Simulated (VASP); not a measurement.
# LiH (Fm-3m) in VASP: notebook

Runs on LiH. Level: LDA. Tasks: relaxation of cell and atoms, single point.

Program: VASP 6.6.1. These are calculated values, not measurements. Logs are shortened: lines on timing, memory, paths and dates and some standing lists are left out, and cuts for length are marked.

### Step 1. The cell of the first run

The structure is cubic, space group Fm-3m (No. 225). Conventional cell: a = 3.911 Å, b = 3.911 Å, c = 3.911 Å, α = 90.00°, β = 90.00°, γ = 90.00°. Within 2.6 Å of Li (site symmetry m-3m) lie 6 H at 1.96 Å. H (site symmetry m-3m) has 6 Li at 1.96 Å within 2.6 Å.

### Step 2. Relaxation of cell and atoms, LDA

INCAR

```
SYSTEM = LiH
PREC = Accurate ; ENCUT = 750
EDIFF = 1E-7 ; ISMEAR = 0
SIGMA = 0.01 ; LREAL = .FALSE.
LASPH = .TRUE. ; NELM = 120
ALGO = Normal ; ISIF = 3
LWAVE = .FALSE. ; LCHARG = .FALSE.
IBRION = 2 ; NSW = 80
EDIFFG = -0.001 ; GGA_COMPAT = .FALSE.
NELMIN = 4
```

KPOINTS

```
regular mesh
0
G
  10 10 10
  0 0 0
```

POSCAR

```
LiH
1.0
    0.0000000000      1.9552887158      1.9552887158
    1.9552887158      0.0000000000      1.9552887158
    1.9552887158      1.9552887158      0.0000000000
Li H
1 1
Direct
    0.0000000000      0.0000000000      0.0000000000
    0.5000000000      0.5000000000      0.5000000000
```

Potentials or basis: VASP PAW LDA potentials, release 64 (Li_sv, H).

Started as:

```console
cat potpaw_LDA.64/Li_sv/POTCAR potpaw_LDA.64/H/POTCAR > POTCAR
mpirun -np 1 vasp_std > vasp.out
```

OUTCAR:

```text
SYSTEM = LiH
   PREC = Accurate
   ENCUT = 750
   EDIFF = 1E-7
   ISMEAR = 0
   LREAL = .FALSE.
   LASPH = .TRUE.
   NELM = 120
   ISIF = 3
   IBRION = 2
   NSW = 80
   EDIFFG = -0.001
   NELMIN = 4

 ion  position               nearest neighbor table
   1  0.000  0.000  0.000-
   2  0.500  0.500  0.500-

  LATTYP: Found a face centered cubic cell.
 ALAT       =     3.9105774316

  Lattice vectors:

 A1 = (   0.0000000000,   1.9552887158,   1.9552887158)
 A2 = (   1.9552887158,   0.0000000000,   1.9552887158)
 A3 = (   1.9552887158,   1.9552887158,   0.0000000000)

Analysis of symmetry for initial positions (statically):
=====================================================================
 Subroutine PRICEL returns:
 Original cell was already a primitive cell.

 Routine SETGRP: Setting up the symmetry group for a
 face centered cubic supercell.

 Subroutine GETGRP returns: Found 48 space group operations
 (whereof 48 operations were pure point group operations)
 out of a pool of 48 trial point group operations.

The static configuration has the point symmetry O_h .

Analysis of symmetry for dynamics (positions and initial velocities):
=====================================================================
 Subroutine PRICEL returns:
 Original cell was already a primitive cell.

 Routine SETGRP: Setting up the symmetry group for a
 face centered cubic supercell.

 Subroutine GETGRP returns: Found 48 space group operations
 (whereof 48 operations were pure point group operations)
 out of a pool of 48 trial point group operations.

The dynamic configuration has the point symmetry O_h .

 Subroutine INISYM returns: Found 48 space group operations
 (whereof 48 operations are pure point group operations),
 and found     1 'primitive' translations

----------------------------------------------------------------------------------------

                                     Primitive cell

  volume of cell :      14.9507

  direct lattice vectors                    reciprocal lattice vectors
     0.000000000  1.955288716  1.955288716    -0.255716711  0.255716711  0.255716711
     1.955288716  0.000000000  1.955288716     0.255716711 -0.255716711  0.255716711
     1.955288716  1.955288716  0.000000000     0.255716711  0.255716711 -0.255716711

  length of vectors
[... 92 lines left out ...]
   PSTRESS=    0.0 pullay stress
   NELECT =       4.0000    total number of electrons
   NUPDOWN=      -1.0000    fix difference up-down
   EMIN   =  10.00;   EMAX   =-10.00  energy-range for DOS
   EFERMI =   0.00;   METHOD = LEGACY
   ISMEAR =     0;   SIGMA  =   0.01  broadening in eV -4-tet -1-fermi 0-gaus
   EFERMI_NEDOS =   21; number of points for ismear=-14 and -15
   IALGO  =     38    algorithm
   IMIX   =      4    mixing-type and parameters
     AMIX     =   0.40;   BMIX     =  1.00
     AMIX_MAG =   1.60;   BMIX_MAG =  1.00
  volume/ion in A,a.u.               =       7.48        50.45
  Fermi-wavevector in a.u.,A,eV,Ry     =   1.054890  1.993453 15.140473  1.112793
  Thomas-Fermi vector in A             =   2.190068
   LORBIT       =      0    0 simple, 1 ext, 2 COOP (PROOUT), +10 PAW based schemes
   GGA     = CA    functional components
   LHFCALC =     F    Hartree Fock is set to
   AEXX    =    0.0000 exact exchange contribution
   IVDW    =     0    specifies the selected vdW correction
   LEPSILON=     F    determine dielectric tensor
   LRPA    =     F    only Hartree local field effects (RPA)
 conjugate gradient relaxation of ions
 non-spin polarized calculation
 Gauss-broadening in eV      SIGMA  =   0.01
  energy-cutoff  :      750.00
  volume of cell :       14.95
 maximum number of plane-waves:       725
 NGX is ok and might be reduce to    28

--------------------------------------- Ionic step        1  -------------------------------------------

 number of electron       4.0000000 magnetization

 Free energy of the ion-electron system (eV)
  ---------------------------------------------------
  ext. energy  EPLUGINS =         0.00000000
  ---------------------------------------------------
  free energy    TOTEN  =        -6.49622991 eV

  energy without entropy =       -6.49622991  energy(sigma->0) =       -6.49622991

------------------------ aborting loop because EDIFF is reached ----------------------------------------

  FORCE on cell =-STRESS in cart. coord.  units (eV):
  Direction    XX          YY          ZZ          XY          YZ          ZX
  --------------------------------------------------------------------------------------
  -------------------------------------------------------------------------------------
  Total       -0.0214936     -0.0214936     -0.0214936      0.0000000      0.0000000     -0.0000000
  in kB       -2.3033314     -2.3033314     -2.3033314      0.0000000      0.0000000     -0.0000000
  external PRESSURE =      -2.3033314 kB  Pullay stress =       0.0000000 kB
[... 59 lines left out ...]
--------------------------------------- Ionic step        3  -------------------------------------------

 number of electron       3.9999999 magnetization

 Free energy of the ion-electron system (eV)
  ---------------------------------------------------
  ext. energy  EPLUGINS =         0.00000000
  ---------------------------------------------------
  free energy    TOTEN  =        -6.49628884 eV

  energy without entropy =       -6.49628884  energy(sigma->0) =       -6.49628884

 E-fermi :   0.8422     XC(G=0):  -9.0714

 val. band max:        0.6044786424   @ k =   0.5000   0.5000   0.0000
 cond. band min:       3.1351791291   @ k =   0.5000   0.5000   0.0000
 fundamental gap:      2.5307004867
 Fermi energy:         0.8422065246

 k-point     1 :       0.0000    0.0000    0.0000
  band No.  band energies     occupation
      1     -42.8040      2.00000
      2      -5.2633      2.00000
      3      17.7770      0.00000
      4      18.8183      0.00000
      5      18.8183      0.00000
      6      18.8183      0.00000
[... 199 lines left out ...]
 k-point    24 :       0.4000    0.3000    0.0000
  band No.  band energies     occupation
      1     -42.7298      2.00000
      2      -2.0265      2.00000
      3       7.2972      0.00000
      4      11.0667      0.00000
      5      12.4155      0.00000
      6      17.1927      0.00000

 [... further k-points ...]

------------------------ aborting loop because EDIFF is reached ----------------------------------------

  FORCE on cell =-STRESS in cart. coord.  units (eV):
  Direction    XX          YY          ZZ          XY          YZ          ZX
  --------------------------------------------------------------------------------------
  -------------------------------------------------------------------------------------
  Total       -0.0007026     -0.0007026     -0.0007026      0.0000000      0.0000000     -0.0000000
  in kB       -0.0756967     -0.0756967     -0.0756967      0.0000000      0.0000000     -0.0000000
  external PRESSURE =      -0.0756967 kB  Pullay stress =       0.0000000 kB
[... 17 lines left out ...]
  FREE ENERGIE OF THE ION-ELECTRON SYSTEM (eV)
  ---------------------------------------------------
  free  energy   TOTEN  =        -6.4962888403 eV

  energy  without entropy=       -6.4962888403  energy(sigma->0) =       -6.49628884

 reached required accuracy - stopping structural energy minimisation
```

CONTCAR:

```text
LiH
   1.00000000000000
     0.0000000000000000    1.9517922347597709    1.9517922347597709
     1.9517922347597709    0.0000000000000000    1.9517922347597709
     1.9517922347597709    1.9517922347597709   -0.0000000000000000
  Li              H
     1     1
Direct
     0.0000000000000000    0.0000000000000000    0.0000000000000000
     0.5000000000000000    0.5000000000000000    0.5000000000000000

  0.00000000E+00  0.00000000E+00  0.00000000E+00
  0.00000000E+00  0.00000000E+00  0.00000000E+00
```

Wall time 8.5 s (1 thread of Intel Xeon (Emerald Rapids), shared host); peak memory 0.13 GiB.

Results:

- Free energy: -6.4963 eV
- Relaxed volume: 7.44 Å³/atom
- Relaxed cell: a = 2.760 Å, b = 2.760 Å, c = 2.760 Å, α = 60.00°, β = 60.00°, γ = 60.00°
- Space group after relaxing (to 0.1 Å): Fm-3m (No. 225)
- Energy gained by relaxing: 0.0 meV/atom
- Ionic steps: 3
- Pressure after relaxing: 0.0 GPa
- Band gap on the k mesh: 2.53 eV

Final structure:
```
CELL_PARAMETERS angstrom
0.00000 1.95179 1.95179
1.95179 0.00000 1.95179
1.95179 1.95179 0.00000
ATOMIC_POSITIONS crystal
Li 0.00000 0.00000 0.00000
H 0.50000 0.50000 0.50000
```

A k mesh can miss the band edges. LDA usually gives volumes a few per cent too small.

### Step 3. Single point, LDA

INCAR

```
SYSTEM = LiH
  PREC = Accurate
  ENCUT = 750
  EDIFF = 1E-6
  ISMEAR = 0
  SIGMA = 0.02
  LREAL = .FALSE.
  LASPH = .TRUE.
  NELM = 120
  ALGO = Normal
  ISIF = 2
  LWAVE = .FALSE.
  LCHARG = .FALSE.
  NBANDS = 9
  GGA_COMPAT = .FALSE.
```

KPOINTS is that of step 2.

POSCAR is that of step 2.

Potentials or basis: VASP PAW LDA potentials, release 64 (Li_sv, H).

Started as:

```console
cat potpaw_LDA.64/Li_sv/POTCAR potpaw_LDA.64/H/POTCAR > POTCAR
mpirun -np 1 vasp_std > vasp.out
```

OUTCAR:

```text
SYSTEM = LiH
   PREC = Accurate
   ENCUT = 750
   EDIFF = 1E-6
   ISMEAR = 0
   LREAL = .FALSE.
   LASPH = .TRUE.
   NELM = 120
   ISIF = 2

 ion  position               nearest neighbor table
   1  0.000  0.000  0.000-
   2  0.500  0.500  0.500-

  LATTYP: Found a face centered cubic cell.
 ALAT       =     3.9105774316

  Lattice vectors:

 A1 = (   0.0000000000,   1.9552887158,   1.9552887158)
 A2 = (   1.9552887158,   0.0000000000,   1.9552887158)
 A3 = (   1.9552887158,   1.9552887158,   0.0000000000)

Analysis of symmetry for initial positions (statically):
=====================================================================
 Subroutine PRICEL returns:
 Original cell was already a primitive cell.

 Routine SETGRP: Setting up the symmetry group for a
 face centered cubic supercell.

 Subroutine GETGRP returns: Found 48 space group operations
 (whereof 48 operations were pure point group operations)
 out of a pool of 48 trial point group operations.

The static configuration has the point symmetry O_h .

Analysis of symmetry for dynamics (positions and initial velocities):
=====================================================================
 Subroutine PRICEL returns:
 Original cell was already a primitive cell.

 Routine SETGRP: Setting up the symmetry group for a
 face centered cubic supercell.

 Subroutine GETGRP returns: Found 48 space group operations
 (whereof 48 operations were pure point group operations)
 out of a pool of 48 trial point group operations.

The dynamic configuration has the point symmetry O_h .

 Subroutine INISYM returns: Found 48 space group operations
 (whereof 48 operations are pure point group operations),
 and found     1 'primitive' translations

----------------------------------------------------------------------------------------

                                     Primitive cell

  volume of cell :      14.9507

  direct lattice vectors                    reciprocal lattice vectors
[... 112 lines left out ...]
   GGA     = CA    functional components
   LHFCALC =     F    Hartree Fock is set to
   AEXX    =    0.0000 exact exchange contribution
   IVDW    =     0    specifies the selected vdW correction
   LEPSILON=     F    determine dielectric tensor
   LRPA    =     F    only Hartree local field effects (RPA)
 non-spin polarized calculation
 Gauss-broadening in eV      SIGMA  =   0.02
  energy-cutoff  :      750.00
  volume of cell :       14.95
 maximum number of plane-waves:       725
 NGX is ok and might be reduce to    28

 number of electron       4.0000000 magnetization

 Free energy of the ion-electron system (eV)
  ---------------------------------------------------
  ext. energy  EPLUGINS =         0.00000000
  ---------------------------------------------------
  free energy    TOTEN  =        -6.49622986 eV

  energy without entropy =       -6.49622986  energy(sigma->0) =       -6.49622986

 E-fermi :   0.8029     XC(G=0):  -9.0534

 val. band max:        0.5765116293   @ k =   0.5000   0.5000   0.0000
 cond. band min:       3.1125690365   @ k =   0.5000   0.5000   0.0000
 fundamental gap:      2.5360574072
 Fermi energy:         0.8029316254

 k-point     1 :       0.0000    0.0000    0.0000
  band No.  band energies     occupation
      1     -42.8354      2.00000
      2      -5.2708      2.00000
      3      17.6755      0.00000
      4      18.7343      0.00000
      5      18.7343      0.00000
      6      18.7343      0.00000
      7      23.7153      0.00000
      8      23.7153      0.00000
      9      23.7153      0.00000
[... 265 lines left out ...]
 k-point    24 :       0.4000    0.3000    0.0000
  band No.  band energies     occupation
      1     -42.7626      2.00000
      2      -2.0413      2.00000
      3       7.2535      0.00000
      4      11.0133      0.00000
      5      12.3575      0.00000
      6      17.1172      0.00000
      7      18.6834      0.00000
      8      31.3327      0.00000
      9      31.5921      0.00000

 [... further k-points ...]

------------------------ aborting loop because EDIFF is reached ----------------------------------------

  FORCE on cell =-STRESS in cart. coord.  units (eV):
  Direction    XX          YY          ZZ          XY          YZ          ZX
  --------------------------------------------------------------------------------------
  -------------------------------------------------------------------------------------
  Total       -0.0204217     -0.0204217     -0.0204217      0.0000000      0.0000000     -0.0000000
  in kB       -2.1884641     -2.1884641     -2.1884641      0.0000000      0.0000000     -0.0000000
  external PRESSURE =      -2.1884641 kB  Pullay stress =       0.0000000 kB

 VOLUME and BASIS-vectors are now :
 -----------------------------------------------------------------------------
  energy-cutoff  :      750.00
  volume of cell :       14.95
      direct lattice vectors                 reciprocal lattice vectors
     0.000000000  1.955288716  1.955288716    -0.255716711  0.255716711  0.255716711
     1.955288716  0.000000000  1.955288716     0.255716711 -0.255716711  0.255716711
     1.955288716  1.955288716  0.000000000     0.255716711  0.255716711 -0.255716711

 POSITION                                       TOTAL-FORCE (eV/Angst)
 -----------------------------------------------------------------------------------
      0.00000      0.00000      0.00000         0.000000      0.000000      0.000000
      1.95529      1.95529      1.95529        -0.000000     -0.000000     -0.000000
 -----------------------------------------------------------------------------------
    total drift:                                0.000000      0.000000      0.000000

  FREE ENERGIE OF THE ION-ELECTRON SYSTEM (eV)
  ---------------------------------------------------
  free  energy   TOTEN  =        -6.4962298582 eV

  energy  without entropy=       -6.4962298582  energy(sigma->0) =       -6.49622986
```

stdout:

```text
POSCAR found type information on POSCAR LiH
 POSCAR found :  2 types and       2 ions
 scaLAPACK will be used
 LDA part: xc-table for (Slater(with rela. corr.)+CA(PZ))
 , standard interpolation
 POSCAR, INCAR and KPOINTS ok, starting setup
 FFT: planning ... GRIDC
 FFT: planning ... GRID_SOFT
 FFT: planning ... GRID
 WAVECAR not read
 entering main loop
```

Wall time 9.7 s (1 thread of Intel Xeon 8481C, shared host); peak memory 0.14 GiB.

What came out:

```
Free energy            : -6.4962 eV
Pressure               : -0.2 GPa
Band gap on the k mesh : 2.54 eV
```

(Part 1 of 2 ends here.)
